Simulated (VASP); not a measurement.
Au:

```
Au
1.0
    -1.65727    1.65727    1.65727
     1.65727   -1.65727    1.65727
     1.65727    1.65727   -1.65727
Au
1
Direct
  0.00000 0.00000 0.00000
```

This isn't the form of Au at room conditions, which is fcc.

| Quantity | Value |
| --- | --- |
| Program | VASP 6.6.1 |
| Task | relaxation of cell and atoms |
| Functional | LDA |
| Potentials or basis | VASP PAW LDA potentials, release 64 (Au) |
| Cutoff | 500 eV |
| k mesh | 8 × 8 × 8 |
| Occupations | gaussian, width 0.1 eV |
| Spin | no spin polarisation |

At the start: pressure -13.2 GPa; volume 18.21 Å³/atom.

Task: How do energy, volume and symmetry change on relaxing?

Result: Over 4 steps the energy falls by 72.3 meV/atom and the volume is 16.64 Å³/atom (-8.6 %); space group Im-3m (No. 229, to 0.1 Å) before and after.

Step by step:
| step | energy change (eV) | largest force (eV/Å) | pressure (GPa) | volume (Å³) |
| --- | --- | --- | --- | --- |
| 1 | 0.0000 | 0.0000 | -13.21 | 18.21 |
| 2 | 0.1427 | 0.0000 | 38.16 | 14.53 |
| 3 | -0.0722 | 0.0000 | -0.64 | 16.69 |
| 4 | -0.0723 | 0.0000 | -0.17 | 16.64 |

Final structure:
```yaml
crystal:
  lattice:
    - [-1.60839, 1.60839, 1.60839]
    - [1.60839, -1.60839, 1.60839]
    - [1.60839, 1.60839, -1.60839]
  atoms:
    - { symbol: Au, position: [0.00000, 0.00000, 0.00000] }
```

Time and hardware: the LDA cell relaxation behind this took 13 s (wall time) on one MPI rank of Intel Xeon 8481C. The command was `mpirun -np 1 vasp_std > vasp.out`. The host was shared with other jobs, which can slow a run.
